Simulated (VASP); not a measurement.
# ZrSi2 (Cmcm) in VASP: settings compared

ZrSi2 is run at these levels: PBE+D3(BJ), PBE+D4; tasks: single point.

Program: VASP 6.6.1. These are calculated values, not measurements. Logs are shortened: lines on timing, memory, paths and dates and some standing lists are left out, and cuts for length are marked.

## 1. The cell of the first run

It takes space group Cmcm (No. 63, orthorhombic). Conventional cell: a = 3.661 Å, b = 14.430 Å, c = 3.622 Å, α = 90.00°, β = 90.00°, γ = 90.00°. Within 3.7 Å of Zr (site symmetry m2m) lie 10 Si at 2.68 to 2.93 Å and 6 Zr at 3.52 to 3.66 Å. Within 3.2 Å of Si (site symmetry m2m) lie 2 Si at 2.39 Å and 6 Zr at 2.68 to 2.93 Å. Si (site symmetry m2m) has 8 Si at 2.57 to 3.37 Å and 4 Zr at 2.77 to 2.79 Å within 3.4 Å.

## 2. Single point, PBE+D3(BJ) (15.94 Å³/atom)

Input file INCAR:

```
  PREC = Accurate
  ENCUT = 520
  EDIFF = 1E-6
  ISMEAR = 0
  SIGMA = 0.05
  LREAL = False
  LASPH = True
  NELM = 80
  ALGO = Normal
  ISIF = 2
  LWAVE = False
  LCHARG = True
  GGA = PE
  IVDW = 12
  LELF = True
  LVHAR = True
  NBANDS = 29
```

Input file KPOINTS:

```
Automatic mesh
0
Gamma
  6 6 6
```

Input file POSCAR:

```
ZrSi2
1.0
    1.8302596418     -7.2150690467      0.0000000000
    1.8302596418      7.2150690467      0.0000000000
    0.0000000000      0.0000000000      3.6218329478
Zr Si
2 4
Direct
    0.6044468654      0.3955531346      0.2500000000
    0.3955531346      0.6044468654      0.7500000000
    0.9458503921      0.0541496079      0.2500000000
    0.0541496079      0.9458503921      0.7500000000
    0.2499938723      0.7500061277      0.2500000000
    0.7500061277      0.2499938723      0.7500000000
```

Potentials or basis: VASP PAW PBE potentials, release 64 (Zr_sv, Si).

Run with:

```console
cat potpaw_PBE.64/Zr_sv/POTCAR potpaw_PBE.64/Si/POTCAR > POTCAR
mpirun -np 1 vasp_std > vasp.out
```

OUTCAR:

```text
PREC = Accurate
   ENCUT = 520
   EDIFF = 1E-6
   ISMEAR = 0
   LREAL = False
   LASPH = True
   NELM = 80
   ISIF = 2
   GGA = PE
   IVDW = 12
 IVDW          = 12

 ion  position               nearest neighbor table
   1  0.604  0.396  0.250-   4 2.68   4 2.68   4 2.68   4 2.68   6 2.77   6 2.77   5 2.79   5 2.79
                             3 2.93   3 2.93   2 3.52   2 3.52
   2  0.396  0.604  0.750-   3 2.68   3 2.68   3 2.68   3 2.68   5 2.77   5 2.77   6 2.79   6 2.79
                             4 2.93   4 2.93   1 3.52   1 3.52
   3  0.946  0.054  0.250-   4 2.39   4 2.39   2 2.68   2 2.68   2 2.68   2 2.68   1 2.93   1 2.93

   4  0.054  0.946  0.750-   3 2.39   3 2.39   1 2.68   1 2.68   1 2.68   1 2.68   2 2.93   2 2.93

   5  0.250  0.750  0.250-   6 2.57   6 2.57   6 2.57   6 2.57   2 2.77   2 2.77   1 2.79   1 2.79

   6  0.750  0.250  0.750-   5 2.57   5 2.57   5 2.57   5 2.57   1 2.77   1 2.77   2 2.79   2 2.79

  LATTYP: Found a base centered orthorhombic cell.
 ALAT       =     3.6605192836
 B/A-ratio  =     3.9421013729
 C/A-ratio  =     0.9894314624

  Lattice vectors:

 A1 = (   1.8302596418,  -7.2150690467,   0.0000000000)
 A2 = (   1.8302596418,   7.2150690467,   0.0000000000)
 A3 = (   0.0000000000,   0.0000000000,   3.6218329478)

Analysis of symmetry for initial positions (statically):
=====================================================================
 Subroutine PRICEL returns:
 Original cell was already a primitive cell.

 Routine SETGRP: Setting up the symmetry group for a
 base centered orthorhombic supercell.

 Subroutine GETGRP returns: Found  8 space group operations
 (whereof  4 operations were pure point group operations)
 out of a pool of  8 trial point group operations.

The static configuration has the point symmetry C_2h.
 The point group associated with its full space group is D_2h.

Analysis of symmetry for dynamics (positions and initial velocities):
=====================================================================
 Subroutine PRICEL returns:
 Original cell was already a primitive cell.

 Routine SETGRP: Setting up the symmetry group for a
 base centered orthorhombic supercell.

 Subroutine GETGRP returns: Found  8 space group operations
 (whereof  4 operations were pure point group operations)
 out of a pool of  8 trial point group operations.

The dynamic configuration has the point symmetry C_2h.
 The point group associated with its full space group is D_2h.

 Subroutine INISYM returns: Found  8 space group operations
 (whereof  4 operations are pure point group operations),
 and found     1 'primitive' translations

----------------------------------------------------------------------------------------

                                     Primitive cell

  volume of cell :      95.6559

  direct lattice vectors                    reciprocal lattice vectors
     1.830259642 -7.215069047  0.000000000     0.273185284 -0.069299406  0.000000000
     1.830259642  7.215069047  0.000000000     0.273185284  0.069299406  0.000000000
     0.000000000  0.000000000  3.621832948     0.000000000  0.000000000  0.276103292

  length of vectors
     7.443592661  7.443592661  3.621832948     0.281837909  0.281837909  0.276103292

  position of ions in fractional coordinates (direct lattice)
     0.604446865  0.395553135  0.250000000
     0.395553135  0.604446865  0.750000000
     0.945850392  0.054149608  0.250000000
     0.054149608  0.945850392  0.750000000
     0.249993872  0.750006128  0.250000000
     0.750006128  0.249993872  0.750000000

  ion indices of the primitive-cell ions
   primitive index   ion index
                 1           1
                 2           2
                 3           3
                 4           4
                 5           5
                 6           6

----------------------------------------------------------------------------------------

 KPOINTS: Automatic mesh

Automatic generation of k-mesh.
 Grid dimensions read from file:
 generate k-points for:    6    6    6

 Generating k-lattice:

  Cartesian coordinates                     Fractional coordinates (reciprocal lattice)
     0.045530881 -0.011549901  0.000000000     0.166666667 -0.000000000  0.000000000
     0.045530881  0.011549901  0.000000000    -0.000000000  0.166666667  0.000000000
     0.000000000  0.000000000  0.046017215     0.000000000  0.000000000  0.166666667

  Length of vectors
     0.046972985  0.046972985  0.046017215

  Shift w.r.t. Gamma in fractional coordinates (k-lattice)
     0.000000000  0.000000000  0.000000000

 Subroutine IBZKPT returns following result:
 ===========================================

 Found     52 irreducible k-points:

 Following reciprocal coordinates:
            Coordinates               Weight
  0.000000  0.000000  0.000000      1.000000
  0.166667  0.000000  0.000000      4.000000
  0.333333  0.000000  0.000000      4.000000
  0.500000 -0.000000  0.000000      2.000000
  0.166667  0.166667  0.000000      2.000000
  0.333333  0.166667  0.000000      4.000000
[... 16 lines left out ...]
  0.333333  0.333333  0.166667      4.000000
  0.500000  0.333333  0.166667      8.000000
 [... further k-points ...]
   k-points           NKPTS =     52   k-points in BZ     NKDIM =     52   number of bands    NBANDS=     29
   number of dos      NEDOS =    301   number of ions     NIONS =      6
   total plane-waves  NPLWV =  87808
   dimension x,y,z NGX =    56 NGY =   56 NGZ =   28
   dimension x,y,z NGXF=   112 NGYF=  112 NGZF=   56
   ions per type =               2   4
   NGX,Y,Z   is equivalent  to a cutoff of  12.51, 12.51, 12.85 a.u.
   NGXF,Y,Z  is equivalent  to a cutoff of  25.01, 25.01, 25.70 a.u.
 SYSTEM =  unknown system
   PREC   = accura    normal or accurate (medium, high low for compatibility)
   ISTART =      0    job   : 0-new  1-cont  2-samecut
   ICHARG =      2    charge: 1-file 2-atom 10-const
   ISPIN  =      1    spin polarized calculation?
   LNONCOLLINEAR =      F non collinear calculations
   LSORBIT =      F    spin-orbit coupling
   LASPH  =      T    aspherical Exc in radial PAW
   ENCUT  =  520.0 eV  38.22 Ry    6.18 a.u.  13.84 13.84  6.73*2*pi/ulx,y,z
   NELM   =     80;   NELMIN=  2; NELMDL= -5     # of ELM steps
   EDIFF  = 0.1E-05   stopping-criterion for ELM
   LREAL  =      F    real-space projection
   EDIFFG = 0.1E-04   stopping-criterion for IOM
   NSW    =      0    number of steps for IOM
   IBRION =     -1    ionic relax: 0-MD 1-quasi-New 2-CG
   NFREE  =      0    steps in history (QN), initial steepest desc. (CG)
   ISIF   =      2    stress and relaxation
   ISYM   =      2    0-nonsym 1-usesym 2-fastsym
   POTIM  = 0.5000    time-step for ionic-motion
   TEBEG  =    0.0;   TEEND  =   0.0 temperature during run
   PSTRESS=    0.0 pullay stress
   NELECT =      40.0000    total number of electrons
   NUPDOWN=      -1.0000    fix difference up-down
   EMIN   =  10.00;   EMAX   =-10.00  energy-range for DOS
   EFERMI =   0.00;   METHOD = LEGACY
   ISMEAR =     0;   SIGMA  =   0.05  broadening in eV -4-tet -1-fermi 0-gaus
   EFERMI_NEDOS =   21; number of points for ismear=-14 and -15
   IALGO  =     38    algorithm
   IMIX   =      4    mixing-type and parameters
     AMIX     =   0.40;   BMIX     =  1.00
     AMIX_MAG =   1.60;   BMIX_MAG =  1.00
  volume/ion in A,a.u.               =      15.94       107.59
  Fermi-wavevector in a.u.,A,eV,Ry     =   1.224215  2.313431 20.391077  1.498702
  Thomas-Fermi vector in A             =   2.359298
   LORBIT       =      0    0 simple, 1 ext, 2 COOP (PROOUT), +10 PAW based schemes
   GGA     = PE    functional components
   LHFCALC =     F    Hartree Fock is set to
   AEXX    =    0.0000 exact exchange contribution
   IVDW    =    12    specifies the selected vdW correction
   LEPSILON=     F    determine dielectric tensor
   LRPA    =     F    only Hartree local field effects (RPA)
 non-spin polarized calculation
 Gauss-broadening in eV      SIGMA  =   0.05
  energy-cutoff  :      520.00
  volume of cell :       95.66
 maximum number of plane-waves:      2601
   NGX = 27   NGY = 27   NGZ = 13

 number of electron      39.9999999 magnetization

 Free energy of the ion-electron system (eV)
  ---------------------------------------------------
  ext. energy  EPLUGINS =         0.00000000
  ---------------------------------------------------
  free energy    TOTEN  =       -42.59460472 eV

  energy without entropy =      -42.59252278  energy(sigma->0) =      -42.59356375

 E-fermi :  10.7200     XC(G=0): -11.4848

 val. band max:       10.7133117906   @ k =   0.0000   0.0000   0.0000
 cond. band min:      10.7550644773   @ k =   0.5000   0.5000   0.5000
 fundamental gap:      0.0417526867
 Fermi energy:        10.7200222828

 k-point     1 :       0.0000    0.0000    0.0000
  band No.  band energies     occupation
      1     -37.9754      2.00000
      2     -37.9576      2.00000
      3     -16.2745      2.00000
      4     -16.1029      2.00000
      5     -16.0727      2.00000
      6     -16.0601      2.00000
[... 21 lines left out ...]
     28      13.5824      0.00000
     29      14.7464      0.00000

 k-point     2 :       0.1667    0.0000    0.0000
  band No.  band energies     occupation
      1     -37.9725      2.00000
      2     -37.9550      2.00000
      3     -16.2629      2.00000
      4     -16.1596      2.00000
      5     -16.1229      2.00000
      6     -16.0570      2.00000
[... 21 lines left out ...]
     28      13.9581      0.00000
     29      14.7789      0.00000

 k-point     3 :       0.3333    0.0000    0.0000
  band No.  band energies     occupation
      1     -37.9667      2.00000
      2     -37.9497      2.00000
      3     -16.2730      2.00000
      4     -16.2380      2.00000
      5     -16.2208      2.00000
      6     -16.0508      2.00000
[... 638 lines left out ...]
      5     -16.2155      2.00000
      6     -16.1032      2.00000
[... 21 lines left out ...]
     28      14.8224      0.00000
     29      14.8690      0.00000

 k-point    24 :       0.5000    0.3333    0.1667
  band No.  band energies     occupation
      1     -37.9680      2.00000
      2     -37.9534      2.00000
      3     -16.2365      2.00000
      4     -16.1508      2.00000
      5     -16.1215      2.00000
      6     -16.1143      2.00000
[... 21 lines left out ...]
     28      14.6552      0.00000
     29      14.7757      0.00000

 [... further k-points ...]

------------------------ aborting loop because EDIFF is reached ----------------------------------------

 Edisp (eV)   -3.04533

 E8    (eV) :    -1.3835

  FORCE on cell =-STRESS in cart. coord.  units (eV):
  Direction    XX          YY          ZZ          XY          YZ          ZX
  --------------------------------------------------------------------------------------
  -------------------------------------------------------------------------------------
  Total       1.28540     1.13476     1.48815     0.00000     0.00000     0.00000
  in kB      21.52962    19.00646    24.92552     0.00000     0.00000     0.00000
  external pressure =       21.82 kB  Pullay stress =        0.00 kB

 VOLUME and BASIS-vectors are now :
 -----------------------------------------------------------------------------
  energy-cutoff  :      520.00
  volume of cell :       95.66
      direct lattice vectors                 reciprocal lattice vectors
     1.830259642 -7.215069047  0.000000000     0.273185284 -0.069299406  0.000000000
     1.830259642  7.215069047  0.000000000     0.273185284  0.069299406  0.000000000
     0.000000000  0.000000000  3.621832948     0.000000000  0.000000000  0.276103292

 POSITION                                       TOTAL-FORCE (eV/Angst)
 -----------------------------------------------------------------------------------
      1.83026     -1.50718      0.90546         0.000000      0.036293      0.000000
      1.83026      1.50718      2.71637         0.000000     -0.036293      0.000000
      1.83026     -6.43368      0.90546         0.000000      0.048008      0.000000
      1.83026      6.43368      2.71637         0.000000     -0.048008      0.000000
      1.83026      3.60762      0.90546         0.000000      0.007076     -0.000000
      1.83026     -3.60762      2.71637         0.000000     -0.007076     -0.000000
 -----------------------------------------------------------------------------------
    total drift:                                0.000000     -0.000000      0.000000

  FREE ENERGIE OF THE ION-ELECTRON SYSTEM (eV)
  ---------------------------------------------------
  free  energy   TOTEN  =       -45.6399326417 eV

  energy  without entropy=      -45.6378507066  energy(sigma->0) =      -45.63889167
```

It took 2.2 min on 1 thread of AMD EPYC 9R45 (Zen 5), shared host; peak memory 0.31 GiB.

What came out:

* Free energy: -45.6399 eV
* Pressure: 2.2 GPa
* Largest force: 0.048 eV/Å
* Band gap on the k mesh: zero (bands 20 and 21 overlap by 0.94 eV)
* Dispersion energy per atom: -0.508 eV

Forces in eV/Å, atoms in the order of the input:
```
Zr   0.000  0.036  0.000
Zr   0.000 -0.036  0.000
Si   0.000  0.048  0.000
Si   0.000 -0.048  0.000
Si   0.000  0.007  0.000
Si   0.000 -0.007  0.000
```

Levels at points of the mesh, in eV from the Fermi level:
| k point | band 18 | band 19 | band 20 | band 21 | band 22 | band 23 |
| --- | --- | --- | --- | --- | --- | --- |
| (0.00, 0.00, 0.00) | -2.49 | -2.42 | -0.01 | 0.99 | 1.31 | 1.43 |
| (0.50, 0.00, 0.00) | -1.68 | -0.98 | -0.58 | -0.54 | 0.94 | 0.97 |
| (0.50, 0.50, 0.00) | -2.03 | -1.55 | 0.39 | 0.90 | 1.09 | 1.39 |
| (0.00, 0.00, 0.50) | -2.10 | -0.17 | -0.17 | 0.16 | 0.16 | 1.50 |
| (0.50, 0.00, 0.50) | -3.33 | -2.32 | -2.32 | 2.20 | 2.20 | 3.12 |
| (0.50, 0.50, 0.50) | -2.46 | -1.07 | -1.07 | 0.04 | 0.04 | 2.28 |

Caveat: three body term missing.

## 3. Single point, PBE+D4 (16.03 Å³/atom)

This run uses another cell than the first one, of 16.03 Å³/atom.

Input file INCAR:

```
SYSTEM = ZrSi2
PREC     = Accurate       ! precision mode
ENCUT    = 520            ! plane-wave cutoff, eV
EDIFF    = 1E-7           ! SCF threshold, eV
ISMEAR   = 0              ! smearing method
SIGMA    = 0.05           ! smearing width, eV
LREAL    = .FALSE.        ! projectors in reciprocal space
LASPH    = .TRUE.         ! aspherical terms in the spheres
NELM     = 100            ! most SCF steps
ALGO     = Normal         ! electronic algorithm
ISIF     = 2              ! what is computed and relaxed
LWAVE    = .FALSE.        ! write WAVECAR
LCHARG   = .TRUE.         ! write CHGCAR
GGA      = PE             ! functional
IVDW     = 13             ! dispersion correction
LELF     = .TRUE.         ! ELF
LVHAR    = .TRUE.       
NBANDS   = 29             ! bands
```

Input file KPOINTS:

```
Automatic mesh
0
G
  6 6 6
  0 0 0
```

Input file POSCAR:

```
ZrSi2
1.0
    1.8342091517     -7.2153061125      0.0000000000
    1.8342091517      7.2153061125      0.0000000000
    0.0000000000      0.0000000000      3.6345661550
Zr Si
2 4
Direct
    0.6042522304      0.3957477696      0.2500000000
    0.3957477696      0.6042522304      0.7500000000
    0.9454956360      0.0545043640      0.2500000000
    0.0545043640      0.9454956360      0.7500000000
    0.2499883051      0.7500116949      0.2500000000
    0.7500116949      0.2499883051      0.7500000000
```

Potentials or basis: VASP PAW PBE potentials, release 64 (Zr_sv, Si).

Run with:

```console
cat potpaw_PBE.64/Zr_sv/POTCAR potpaw_PBE.64/Si/POTCAR > POTCAR
mpirun -np 1 vasp_std > vasp.out
```

Run time: 2.4 min. Hardware: 1 thread of AMD EPYC 9R45 (Zen 5), shared host; peak memory 0.3 GiB.

Results (log left out):

```
Free energy                : -44.8489 eV
Pressure                   : 2.8 GPa
Largest force              : 0.010 eV/Å
Band gap on the k mesh     : zero (bands 20 and 21 overlap by 0.92 eV)
Dispersion energy per atom : -0.372 eV
```

Forces in eV/Å, atoms in the order of the input:
```
Zr   0.000 -0.003  0.000
Zr   0.000  0.003  0.000
Si   0.000 -0.010  0.000
Si   0.000  0.010  0.000
Si   0.000  0.000  0.000
Si   0.000  0.000  0.000
```

Levels at points of the mesh, in eV from the Fermi level:
```csv
k point,band 17,band 18,band 19,band 20,band 21,band 22,band 23,band 24
"(0.00, 0.00, 0.00)",-2.55,-2.49,-2.43,-0.02,0.96,1.32,1.43,1.51
"(0.50, 0.00, 0.00)",-1.83,-1.70,-0.96,-0.59,-0.55,0.91,0.95,2.06
"(0.50, 0.50, 0.00)",-2.81,-2.03,-1.54,0.37,0.87,1.08,1.36,1.65
"(0.00, 0.00, 0.50)",-2.09,-2.09,-0.17,-0.17,0.19,0.19,1.51,1.51
"(0.50, 0.00, 0.50)",-3.31,-3.31,-2.33,-2.33,2.20,2.20,3.09,3.09
"(0.50, 0.50, 0.50)",-2.46,-2.46,-1.06,-1.06,0.04,0.04,2.27,2.27
```

## 4. Single point, PBE+D3(BJ) (16.27 Å³/atom)

This run uses another cell than the first one, of 16.27 Å³/atom.

Input file INCAR:

```
SYSTEM = ZrSi2
PREC = Accurate
ENCUT = 520
EDIFF = 1E-7
ISMEAR = 0
SIGMA = 0.05
LREAL = .False.
LASPH = .True.
NELM = 80
ALGO = Normal
ISIF = 2
LWAVE = .False.
LCHARG = .False.
GGA = PE
IVDW = 12
NBANDS = 29
```

Input file KPOINTS:

```
Automatic mesh
0
Gamma
  6 6 6
  0 0 0
```

Input file POSCAR:

```
ZrSi2
1.0
    1.8426266362     -7.2638209921      0.0000000000
    1.8426266362      7.2638209921      0.0000000000
    0.0000000000      0.0000000000      3.6463055344
Zr Si
2 4
Direct
    0.6044468654      0.3955531346      0.2500000000
    0.3955531346      0.6044468654      0.7500000000
    0.9458503921      0.0541496079      0.2500000000
    0.0541496079      0.9458503921      0.7500000000
    0.2499938723      0.7500061277      0.2500000000
    0.7500061277      0.2499938723      0.7500000000
```

Run with:

```console
cat potpaw_PBE.64/Zr_sv/POTCAR potpaw_PBE.64/Si/POTCAR > POTCAR
mpirun -np 1 vasp_std > vasp.out
```

Wall time 2.3 min (1 thread of AMD EPYC 9R45 (Zen 5), shared host); peak memory 0.32 GiB.

It converged, with:

| Property | Result |
| --- | --- |
| Free energy | -45.6492 eV |
| Pressure | -0.7 GPa |
| Largest force | 0.006 eV/Å |
| Band gap on the k mesh | zero (bands 20 and 21 overlap by 0.85 eV) |
| Dispersion energy per atom | -0.497 eV |

Forces in eV/Å, atoms in the order of the input:
```
Zr   0.000 -0.003  0.000
Zr   0.000  0.003  0.000
Si   0.000 -0.006  0.000
Si   0.000  0.006  0.000
Si   0.000  0.000  0.000
Si   0.000  0.000  0.000
```

Levels at points of the mesh, in eV from the Fermi level:
| k point | band 16 | band 17 | band 18 | band 19 | band 20 | band 21 | band 22 | band 23 | band 24 | band 25 |
| --- | --- | --- | --- | --- | --- | --- | --- | --- | --- | --- |
| (0.00, 0.00, 0.00) | -2.56 | -2.54 | -2.49 | -2.40 | -0.07 | 0.98 | 1.34 | 1.41 | 1.51 | 2.00 |
| (0.50, 0.00, 0.00) | -2.71 | -1.84 | -1.64 | -0.94 | -0.56 | -0.52 | 0.90 | 0.93 | 2.06 | 2.27 |
| (0.50, 0.50, 0.00) | -2.83 | -2.75 | -2.03 | -1.53 | 0.33 | 0.89 | 1.08 | 1.37 | 1.64 | 2.19 |
| (0.00, 0.00, 0.50) | -2.64 | -2.05 | -2.05 | -0.17 | -0.17 | 0.15 | 0.15 | 1.49 | 1.49 | 2.25 |
| (0.50, 0.00, 0.50) | -3.89 | -3.31 | -3.31 | -2.30 | -2.30 | 2.17 | 2.17 | 3.05 | 3.05 | 3.22 |
| (0.50, 0.50, 0.50) | -3.09 | -2.41 | -2.41 | -1.04 | -1.04 | 0.02 | 0.02 | 2.25 | 2.25 | 2.98 |

Caveat: three body term missing.

## 5. Overview

```tsv
level	cell	gap on the mesh (eV)	pressure (GPa)	largest force (eV/Å)
PBE+D3(BJ)	a = 7.444, b = 7.444, c = 3.622 Å, angles 90.0, 90.0, 151.5°, 6 atoms, atomic positions A	none	2.2	0.05
PBE+D4	a = 7.445, b = 7.445, c = 3.635 Å, angles 90.0, 90.0, 151.5°, 6 atoms, atomic positions B	none	2.8	0.01
PBE+D3(BJ)	a = 7.494, b = 7.494, c = 3.646 Å, angles 90.0, 90.0, 151.5°, 6 atoms, atomic positions A	none	-0.7	0.01
```

Alike in all rows: task single point; potentials or basis VASP PAW PBE potentials, release 64 (Zr_sv, Si); no spin polarisation; k mesh 6 × 6 × 6; cutoff (eV) 520; smearing gaussian 0.05 eV.

Caveats: three body term missing (at least some runs).

Total energies depend on the potentials used, so only differences within one code and one set of settings carry meaning.

The gap in the log of VASP goes by the Fermi energy; the results here count the filled bands.